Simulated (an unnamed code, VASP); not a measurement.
**PbO in VASP and in the unnamed code**

```
Pb O
1.0
     4.03395    0.00000    0.00000
     0.00000    4.03395    0.00000
     0.00000    0.00000    4.99499
Pb O
2 2
Direct
  0.00000 0.50000 0.23770
  0.50000 0.00000 0.76230
  0.00000 0.00000 0.00000
  0.50000 0.50000 0.00000
```

Alike in both runs: functional PBE; dispersion D3(BJ); k mesh 8 × 8 × 6; occupations gaussian, width 0.02 eV; no spin polarisation.

The unnamed code relaxed the structure, and its values are those at the end. VASP's run is a single point on that final structure, the one shown.

|  | VASP | unnamed code |
| --- | --- | --- |
| version | VASP 6.6.1 | unnamed code |
| potentials or method | VASP PAW PBE potentials, release 64 (Pb_d, O) | scalar-relativistic, plane waves, PAW |
| plane-wave cutoff (eV) | 520 | 420 |
| valence electrons in the cell | 40 | 40 |

```tsv
	VASP	unnamed code	unnamed code less VASP
gap on the k mesh at the Fermi level (eV)	1.27	1.27	-0.006
least direct gap on the mesh (eV)	2.19	2.18	-0.001
pressure (GPa)	0.1	0.0	-0.08
rms of the force components (eV/Å)	0.016	0.000	-0.0158
```

The unnamed code's warnings: relaxed geometry near dispersion switch.

Spin-orbit coupling is off throughout.

How long it took:

- unnamed code: 42 s of wall time on 1 thread of an Intel Xeon Platinum 8375C (Ice Lake), started by `dft run input.yaml --threads 1 --pin off --max-ram 3072MiB --backend cpu --events-out ev --progress --plain --runs-dir out`.

Each time is that of a single run on a shared host, so it is rough. The unnamed code's time covers its whole relaxation, of 8 steps. The unnamed code was a development build. These times show the scale of the cost.
